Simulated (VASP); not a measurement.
Write the native input for VASP 6.6.1 that does the following.

```yaml
Task: single point
Functional: PBEsol
Potentials_or_basis: VASP PAW PBE potentials, release 64 (Sr_sv)
Cutoff: 520 eV
k_mesh: 12 × 12 × 8
Occupations: gaussian, width 0.15 eV
Spin: no spin polarisation
Dipole_correction: no
Further_INCAR_settings: ALGO = Normal; EDIFF = 1e-07; NBANDS = 17
```

The structure of Sr lies in POSCAR:

```
Sr
1.0
    4.3413454729      0.0000000000      0.0000000000
   -2.1706727365      3.6325753296      0.0000000000
    0.0000000000      0.0000000000      6.8785266073
Sr
2
Direct
    0.3333333333      0.6666666667      0.2500000000
    0.6666666667      0.3333333333      0.7500000000
```

The input as run:

INCAR

```
SYSTEM = Sr
  ALGO = Normal
  EDIFF = 1E-7
  ENCUT = 520
  GGA = PS
  ISIF = 2
  ISMEAR = 0
  LASPH = .True.
  LCHARG = .True.
  LELF = .True.
  LREAL = .False.
  LVHAR = .True.
  LWAVE = .False.
  NBANDS = 17
  NELM = 100
  PREC = Accurate
  SIGMA = 0.15
```

KPOINTS

```
k-points
0
Gamma
  12 12 8
  0 0 0
```

Potentials or basis: VASP PAW PBE potentials, release 64 (Sr_sv).

The run is started by

```bash
$ cat potpaw_PBE.64/Sr_sv/POTCAR > POTCAR
$ mpirun -np 1 vasp_std > vasp.out
```

It gave:

The pressure is -0.4 GPa, the largest force is 0.032 eV/Å and the band gap on the k mesh is zero (bands 10 and 11 overlap by 0.27 eV).

Caveat: the PAW data sets were made with another functional, which shifts forces and pressure a little.

It took 5.1 min on 1 thread of AMD EPYC 9R45 96-Core Processor (Zen 5), with other jobs on the host, peak memory 0.43 GiB.
